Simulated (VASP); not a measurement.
Write the native input for VASP 6.6.1 that does the following.

| Property | Result |
| --- | --- |
| Task | single point |
| Functional | r2SCAN |
| Potentials or basis | VASP PAW PBE potentials, release 64 (Mn_pv) |
| Cutoff | 520 eV |
| k mesh | 18 × 18 × 18 |
| Occupations | fermi-dirac, width 0.1 eV |
| Spin | no spin polarisation |
| Dipole correction | no |
| Further INCAR settings | ALGO = Normal; EDIFF = 1e-07; NBANDS = 12 |

Crystal: Mn.

```
Mn
1.0
    -1.38029    1.38029    1.38029
     1.38029   -1.38029    1.38029
     1.38029    1.38029   -1.38029
Mn
1
Direct
  0.00000 0.00000 0.00000
```

This isn't the form of Mn at room conditions, which is a 58-atom cubic cell.

The input as run:

POSCAR

```
Mn
1.0
   -1.3802885588      1.3802885588      1.3802885588
    1.3802885588     -1.3802885588      1.3802885588
    1.3802885588      1.3802885588     -1.3802885588
Mn
1
Direct
    0.0000000000      0.0000000000      0.0000000000
```

INCAR.step1

```
  PREC = Accurate
  ENCUT = 520
  ISMEAR = -1
  SIGMA = 0.1
  LREAL = F
  LASPH = T
  NELM = 100
  NBANDS = 12
  GGA = PE
  ALGO = Normal
  EDIFF = 1E-4
  LWAVE = T
  LCHARG = F
```

INCAR.step2

```
  PREC = Accurate
  ENCUT = 520
  EDIFF = 1E-7
  ISMEAR = -1
  SIGMA = 0.1
  LREAL = F
  LASPH = T
  NELM = 100
  ALGO = Normal
  ISIF = 2
  LWAVE = F
  LCHARG = T
  METAGGA = R2SCAN
  LMIXTAU = T
  LELF = T
  LVHAR = T
  NBANDS = 12
  ISTART = 1
```

KPOINTS

```
regular mesh
0
Gamma
  18 18 18
```

Potentials or basis: VASP PAW PBE potentials, release 64 (Mn_pv).

Run with:

```bash
$ cat potpaw_PBE.64/Mn_pv/POTCAR > POTCAR
$ cp INCAR.step1 INCAR
$ mpirun -np 1 vasp_std > vasp.out
$ cp INCAR.step2 INCAR
$ mpirun -np 1 vasp_std > vasp.out
```

It gave:

```json
{"Pressure": "0.4 GPa", "Band gap on the k mesh": "zero (an odd number of electrons rules out a gap without spin polarisation)"}
```

Caveat: the PAW data sets were made with another functional, which shifts forces and pressure a little; the run has no spin polarisation.

It took 2.1 min on 1 thread of Intel Xeon 8259CL, on a shared host, peak memory 0.14 GiB.
